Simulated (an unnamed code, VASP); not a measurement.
## One calculation of Yb, two programs

The input INCAR:

```
SYSTEM = Yb
PREC = Accurate
ENCUT = 520
EDIFF = 1E-6
ISMEAR = 0
SIGMA = 0.15
LREAL = .FALSE.
LASPH = .TRUE.
NELM = 100
ALGO = Fast
ISIF = 2
LWAVE = .FALSE.
LCHARG = .FALSE.
GGA = PE
NBANDS = 18
```

Contents of KPOINTS:

```
Automatic mesh
0
G
  14 14 14
  0 0 0
```

The input POSCAR:

```
Yb
1.0
   -0.1436484195      2.6117894455      2.3963168162
    2.4681410260      0.0000000000      2.2526683967
    2.6117894455      2.6117894455     -0.1436484195
Yb
1
Direct
    0.0000000000      0.0000000000      0.0000000000
```

Input for the unnamed code:

```yaml
crystal:
  lattice:
    - [-0.1436484195, 2.6117894455, 2.3963168162]
    - [2.468141026, 0.0, 2.2526683967]
    - [2.6117894455, 2.6117894455, -0.1436484195]
  atoms:
    - { symbol: Yb, position: [0.0, 0.0, 0.0] }
basis:
  ecutwfc: 420
kpoints:
  mp_grid: { grid: [14, 14, 14] }
hamiltonian:
  xc: pbe
scf:
  occupations: { method: gaussian, width: 0.15 }
output:
  forces: true
  stress: true
  eigenvalues: true
```

Change from the starting cell: engineering shear strain xz -0.1100, normal strain along z -0.0825.

Alike in both runs: task single point; functional PBE; k mesh 14 × 14 × 14; occupations gaussian, width 0.15 eV; no spin polarisation.

```csv
,VASP,unnamed code
version,VASP 6.6.1,unnamed code
potentials or method,"VASP PAW PBE potentials, release 64 (Yb)","scalar-relativistic, plane waves, PAW"
plane-wave cutoff (eV),520,420
valence electrons in the cell,24,24
```

The unnamed code gave:

```
gap on the k mesh at the Fermi level (eV)                     : none
pressure (GPa)                                                : 2.0
traceless stress, the component that is largest in VASP (GPa) : 3.53
```

Which values does VASP return?

gap on the k mesh at the Fermi level (eV): none; pressure (GPa): 1.9; traceless stress, the component that is largest in VASP (GPa): 3.53.

A gap of «none» marks a metal or a gap that the smearing closes. The functional is the same, so the differences come from potentials, cutoffs and numerics.

Spin-orbit coupling is off throughout.

Run times:

- unnamed code: 12 s of wall time on 2 threads of an Arm Neoverse V1, started by `dft run input.yaml --threads 2 --pin off --max-ram 5120MiB --backend cpu --events-out ev --progress --plain --runs-dir out`.

Each run was timed once on a shared host, so it is rough. A time includes anything else that the run computed. The unnamed code was a development build.
